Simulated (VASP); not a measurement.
SbO5:

```
Sb O
1.0
     3.31549    0.00000    0.00000
    -1.65774    2.87129    0.00000
     0.00000    0.00000   10.14796
Sb O
1 5
Direct
  0.00000 0.00000 0.00000
  0.66667 0.33333 0.88112
  0.00000 0.00000 0.56355
  0.66667 0.33333 0.50000
  0.00000 0.00000 0.43645
  0.66667 0.33333 0.11888
```

The cell was generated, and may not be a known phase.

| Property | Result |
| --- | --- |
| Program | VASP 6.6.1 |
| Task | relaxation of cell and atoms |
| Functional | PBE |
| Potentials or basis | VASP PAW PBE potentials, release 64 (Sb_d_GW, O) |
| Cutoff | 700 eV |
| k mesh | 12 × 12 × 4 |
| Occupations | gaussian, width 0.1 eV |
| Spin | no spin polarisation |

At the start: pressure 0.4 GPa; volume 16.10 Å³/atom.

Task: Where does the relaxation end?

Result: Over 11 steps the energy falls by 2.2 meV/atom and the volume is 15.95 Å³/atom (-0.9 %); space group P-6m2 (No. 187, to 0.1 Å) before and after.

The path:
```csv
step,energy change (eV),largest force (eV/Å),pressure (GPa),volume (Å³)
1,0.0000,0.7820,0.38,96.61
2,0.0378,1.5028,-2.75,97.13
3,-0.0103,0.0376,-0.70,96.77
4,-0.0103,0.0397,-0.72,96.77
5,-0.0132,0.0131,-0.16,95.93
6,-0.0133,0.0229,0.03,95.76
7,-0.0133,0.0190,-0.10,95.81
8,-0.0133,0.0207,-0.05,95.78
9,-0.0133,0.0438,0.02,95.74
10,-0.0133,0.0189,-0.02,95.76
11,-0.0134,0.0092,-0.04,95.72
```

Final structure:
```
Sb O
1.0
     3.29778    0.00000    0.00000
    -1.64889    2.85596    0.00000
     0.00000    0.00000   10.16296
Sb O
1 5
Direct
  0.00000 0.00000 0.00000
  0.66667 0.33333 0.88111
  0.00000 0.00000 0.56501
  0.66667 0.33333 0.50000
  0.00000 0.00000 0.43499
  0.66667 0.33333 0.11890
```

Caveat: an odd number of electrons without spin polarisation forces a metal; a magnetic or distorted state may lie lower.

Cost: the PBE cell relaxation behind this (6 atoms in its input) took 17 min on one MPI rank of Intel Xeon 6975P-C (Granite Rapids). Command: `mpirun -np 1 vasp_std > vasp.out`. The host was shared, so the time is rough.
